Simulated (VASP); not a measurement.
# KBr (P6_3/mmc) in VASP: single point with PBE

Aim: the single point of KBr with PBE.

Program: VASP 6.6.1. These are calculated values, not measurements. Logs are shortened: lines on timing, memory, paths and dates and some standing lists are left out, and cuts for length are marked.

## 1. The cell of the first run

The structure is hexagonal, space group P6_3/mmc (No. 194). Conventional cell: a = 5.619 Å, b = 5.619 Å, c = 6.554 Å, α = 90.00°, β = 90.00°, γ = 120.00°. Within 4.3 Å of K (site symmetry -6m2) lie 5 Br at 3.24 to 3.28 Å. Within 4.3 Å of Br (site symmetry -6m2) lie 5 K at 3.24 to 3.28 Å.

## 2. Single point, PBE, non-collinear spin, zero start, spin-orbit coupling

The input, INCAR:

```
ALGO     = Normal         # electronic algorithm
EDIFF    = 1E-6           # SCF threshold, eV
ENCUT    = 520            # plane-wave cutoff, eV
GGA      = PE             # functional
GGA_COMPAT= F            
ISIF     = 2              # what is computed and relaxed
ISMEAR   = 0              # smearing method
LASPH    = T              # aspherical terms in the spheres
LCHARG   = F              # write CHGCAR
LNONCOLLINEAR= T              # non-collinear magnetism
LORBIT   = 11             # projections on sites
LORBMOM  = T            
LREAL    = F              # projectors in reciprocal space
LSORBIT  = T              # spin-orbit coupling
LWAVE    = F              # write WAVECAR
MAGMOM   = 0 0 0 0 0 0 0 0 0 0 0 0 # initial moments
NBANDS   = 46             # bands
NELM     = 150            # most SCF steps
PREC     = Accurate       # precision mode
SIGMA    = 0.01           # smearing width, eV
```

The input, KPOINTS:

```
k-points
0
Gamma
  6 6 4
```

The input, POSCAR:

```
KBr
1.0
    5.6185806599      0.0000000000      0.0000000000
   -2.8092903300      4.8658335847      0.0000000000
    0.0000000000      0.0000000000      6.5538331369
K Br
2 2
Direct
    0.3333333333      0.6666666667     -0.0625000000
    0.6666666667      0.3333333333      0.4375000000
    0.3333333333      0.6666666667      0.4375000000
    0.6666666667      0.3333333333      0.9375000000
```

Potentials or basis: VASP PAW PBE potentials, release 64 (K_sv, Br).

Started as:

```bash
$ cat potpaw_PBE.64/K_sv/POTCAR potpaw_PBE.64/Br/POTCAR > POTCAR
$ mpirun -np 1 vasp_ncl > vasp.out
```

OUTCAR:

```text
EDIFF = 1E-6
   ENCUT = 520
   GGA = PE
   ISIF = 2
   ISMEAR = 0
   LASPH = T
   LNONCOLLINEAR = T
   LORBIT = 11
   LREAL = F
   LSORBIT = T
   NELM = 150
   PREC = Accurate

 ion  position               nearest neighbor table
   1  0.333  0.667  0.938-   4 3.24   4 3.24   4 3.24   3 3.28   3 3.28
   2  0.667  0.333  0.438-   3 3.24   3 3.24   3 3.24   4 3.28   4 3.28
   3  0.333  0.667  0.438-   2 3.24   2 3.24   2 3.24   1 3.28   1 3.28
   4  0.667  0.333  0.938-   1 3.24   1 3.24   1 3.24   2 3.28   2 3.28

  LATTYP: Found a hexagonal cell.
 ALAT       =     5.6185806599
 C/A-ratio  =     1.1664570705

  Lattice vectors:

 A1 = (   5.6185806599,   0.0000000000,   0.0000000000)
 A2 = (  -2.8092903300,   4.8658335847,   0.0000000000)
 A3 = (   0.0000000000,   0.0000000000,   6.5538331369)

Analysis of symmetry for initial positions (statically):
=====================================================================
 Subroutine PRICEL returns:
 Original cell was already a primitive cell.

 Routine SETGRP: Setting up the symmetry group for a
 hexagonal supercell.

 Subroutine GETGRP returns: Found 24 space group operations
 (whereof  6 operations were pure point group operations)
 out of a pool of 24 trial point group operations.

The static configuration has the point symmetry C_3v.
 The point group associated with its full space group is D_6h.

Analysis of symmetry for dynamics (positions and initial velocities):
=====================================================================
 Subroutine PRICEL returns:
 Original cell was already a primitive cell.

 Routine SETGRP: Setting up the symmetry group for a
 hexagonal supercell.

 Subroutine GETGRP returns: Found 24 space group operations
 (whereof  6 operations were pure point group operations)
 out of a pool of 24 trial point group operations.

The dynamic configuration has the point symmetry C_3v.
 The point group associated with its full space group is D_6h.

Analysis of structural, dynamic, and magnetic symmetry:
=====================================================================
 Subroutine PRICEL returns:
 Original cell was already a primitive cell.

 Routine SETGRP: Setting up the symmetry group for a
 hexagonal supercell.

 Subroutine GETGRP returns: Found 24 space group operations
 (whereof  6 operations were pure point group operations)
 out of a pool of 24 trial point group operations.

The overall configuration has the point symmetry C_3v.
 The point group associated with its full space group is D_6h.

 Subroutine INISYM returns: Found 24 space group operations
 (whereof  6 operations are pure point group operations),
 and found     1 'primitive' translations

----------------------------------------------------------------------------------------

                                     Primitive cell

  volume of cell :     179.1758

  direct lattice vectors                    reciprocal lattice vectors
     5.618580660  0.000000000  0.000000000     0.177980892  0.102757316  0.000000000
    -2.809290330  4.865833585  0.000000000     0.000000000  0.205514632  0.000000000
     0.000000000  0.000000000  6.553833137     0.000000000  0.000000000  0.152582463

  length of vectors
     5.618580660  5.618580660  6.553833137     0.205514632  0.205514632  0.152582463

  position of ions in fractional coordinates (direct lattice)
     0.333333333  0.666666667  0.937500000
     0.666666667  0.333333333  0.437500000
     0.333333333  0.666666667  0.437500000
     0.666666667  0.333333333  0.937500000

  ion indices of the primitive-cell ions
   primitive index   ion index
                 1           1
                 2           2
                 3           3
                 4           4

[... 113 lines left out ...]
 Free energy of the ion-electron system (eV)
  ---------------------------------------------------
  ext. energy  EPLUGINS =         0.00000000
  ---------------------------------------------------
  free energy    TOTEN  =       -12.33354689 eV

  energy without entropy =      -12.33354689  energy(sigma->0) =      -12.33354689

 E-fermi :  -2.3771     XC(G=0):  -6.3512

 val. band max:       -2.4482406295   @ k =   0.0000   0.0000   0.0000
 cond. band min:       1.6507676160   @ k =   0.0000   0.0000   0.0000
 fundamental gap:      4.0990082456
 Fermi energy:        -2.3771489577

 k-point     1 :       0.0000    0.0000    0.0000
  band No.  band energies     occupation
      1     -30.4530      1.00000
      2     -30.4530      1.00000
      3     -30.4465      1.00000
      4     -30.4465      1.00000
      5     -14.7611      1.00000
      6     -14.7611      1.00000
[... 976 lines left out ...]
     43       5.8598      0.00000
     44       5.8619      0.00000
 [bands above 44 left out]

------------------------ aborting loop because EDIFF is reached ----------------------------------------

  FORCE on cell =-STRESS in cart. coord.  units (eV):
  Direction    XX          YY          ZZ          XY          YZ          ZX
  --------------------------------------------------------------------------------------
  -------------------------------------------------------------------------------------
  Total        0.4099581      0.4099581      0.5854591     -0.0000000      0.0000000      0.0000000
  in kB        3.6658172      3.6658172      5.2351354     -0.0000000      0.0000000      0.0000000
  external PRESSURE =       4.1889233 kB  Pullay stress =       0.0000000 kB

 VOLUME and BASIS-vectors are now :
 -----------------------------------------------------------------------------
  energy-cutoff  :      520.00
  volume of cell :      179.18
      direct lattice vectors                 reciprocal lattice vectors
     5.618580660  0.000000000  0.000000000     0.177980892  0.102757316  0.000000000
    -2.809290330  4.865833585  0.000000000     0.000000000  0.205514632  0.000000000
     0.000000000  0.000000000  6.553833137     0.000000000  0.000000000  0.152582463

 POSITION                                       TOTAL-FORCE (eV/Angst)
 -----------------------------------------------------------------------------------
     -0.00000      3.24389      6.14422        -0.000000     -0.000000     -0.000000
      2.80929      1.62194      2.86730         0.000000      0.000000      0.000000
     -0.00000      3.24389      2.86730        -0.000000      0.000000     -0.000000
      2.80929      1.62194      6.14422        -0.000000     -0.000000     -0.000000
 -----------------------------------------------------------------------------------
    total drift:                               -0.000000      0.000000     -0.000050

  FREE ENERGIE OF THE ION-ELECTRON SYSTEM (eV)
  ---------------------------------------------------
  free  energy   TOTEN  =       -12.3335468935 eV

  energy  without entropy=      -12.3335468935  energy(sigma->0) =      -12.33354689

 orbital moment (x)

 # of ion     p       d       tot
 ----------------------------------------
  1         0.000   0.000   0.000
  2         0.000   0.000   0.000
  3        -0.000  -0.000  -0.000
  4         0.000   0.000   0.000
 ----------------------------------------
            0.000   0.000   0.000

 orbital moment (y)

 # of ion     p       d       tot
 ----------------------------------------
  1        -0.000  -0.000  -0.000
  2         0.000   0.000   0.000
  3         0.000  -0.000   0.000
  4         0.000   0.000   0.000
 ----------------------------------------
            0.000  -0.000   0.000

 orbital moment (z)

 # of ion     p       d       tot
 ----------------------------------------
  1         0.000   0.000   0.000
  2         0.000   0.000   0.000
  3         0.000   0.000   0.000
  4         0.000   0.000   0.000
 ----------------------------------------
            0.000   0.000   0.000

 Spin-Orbit-Coupling matrix elements

 Ion:    1  E_soc:     -0.0081085
 l=   1
     0.0000000    -0.0013498    -0.0013514
    -0.0013498     0.0000000    -0.0013498
    -0.0013514    -0.0013498     0.0000000
 l=   2
     0.0000000    -0.0000001     0.0000000    -0.0000001    -0.0000012
    -0.0000001     0.0000000    -0.0000010     0.0000002    -0.0000001
     0.0000000    -0.0000010     0.0000000    -0.0000010     0.0000000
    -0.0000001     0.0000002    -0.0000010     0.0000000    -0.0000001
    -0.0000012    -0.0000001     0.0000000    -0.0000001     0.0000000
 l=   3
     0.0000000     0.0000000     0.0000000     0.0000000     0.0000000     0.0000000     0.0000000
     0.0000000     0.0000000     0.0000000     0.0000000     0.0000000     0.0000000     0.0000000
     0.0000000     0.0000000     0.0000000     0.0000000     0.0000000     0.0000000     0.0000000
     0.0000000     0.0000000     0.0000000     0.0000000     0.0000000     0.0000000     0.0000000
[... 49 lines left out ...]
 l=   2
     0.0000000    -0.0000000     0.0000000    -0.0000000    -0.0000002
    -0.0000000     0.0000000    -0.0000001    -0.0000001    -0.0000000
     0.0000000    -0.0000001     0.0000000    -0.0000001     0.0000000
    -0.0000000    -0.0000001    -0.0000001     0.0000000    -0.0000000
    -0.0000002    -0.0000000     0.0000000    -0.0000000     0.0000000
 l=   3
     0.0000000     0.0000000     0.0000000     0.0000000     0.0000000     0.0000000     0.0000000
     0.0000000     0.0000000     0.0000000     0.0000000     0.0000000     0.0000000     0.0000000
     0.0000000     0.0000000     0.0000000     0.0000000     0.0000000     0.0000000     0.0000000
     0.0000000     0.0000000     0.0000000     0.0000000     0.0000000     0.0000000     0.0000000
     0.0000000     0.0000000     0.0000000     0.0000000     0.0000000     0.0000000     0.0000000
     0.0000000     0.0000000     0.0000000     0.0000000     0.0000000     0.0000000     0.0000000
     0.0000000     0.0000000     0.0000000     0.0000000     0.0000000     0.0000000     0.0000000

 total charge

# of ion       s       p       d       tot
------------------------------------------
    1        1.957   5.580   0.024   7.562
    2        1.957   5.580   0.024   7.562
    3        1.599   3.301   0.001   4.901
    4        1.599   3.301   0.001   4.901
--------------------------------------------------
tot          7.113  17.763   0.050  24.926

 magnetization (x)

# of ion       s       p       d       tot
------------------------------------------
    1       -0.000  -0.000  -0.000  -0.000
    2        0.000   0.000   0.000   0.000
    3        0.000   0.000   0.000   0.000
    4        0.000   0.000   0.000   0.000
--------------------------------------------------
tot          0.000  -0.000  -0.000  -0.000

 magnetization (y)

# of ion       s       p       d       tot
------------------------------------------
    1        0.000   0.000   0.000   0.000
    2        0.000  -0.000   0.000  -0.000
    3       -0.000   0.000   0.000   0.000
    4       -0.000  -0.000  -0.000  -0.000
--------------------------------------------------
tot         -0.000   0.000   0.000   0.000

 magnetization (z)

# of ion       s       p       d       tot
------------------------------------------
    1        0.000   0.000   0.000   0.000
    2        0.000  -0.000   0.000   0.000
    3        0.000   0.000   0.000   0.000
    4        0.000  -0.000  -0.000  -0.000
--------------------------------------------------
tot          0.000   0.000   0.000   0.000
```

It took 8.1 min on 1 thread of Intel Xeon 6975P-C, shared host; peak memory 0.76 GiB.

Results:

```
Free energy                                           : -12.3335 eV
Pressure                                              : 0.4 GPa
Net moment                                            : 0.00 μB per cell
Valence electrons inside the program's atomic spheres : K 7.56; Br 4.90
```

Moments on the atoms (μB; x, y, z):
```
K   0.00 0.00 0.00
K   0.00 0.00 0.00
Br  0.00 0.00 0.00
Br  0.00 0.00 0.00
```

Caveat: the structure was generated, so it needn't be the stable form of KBr.
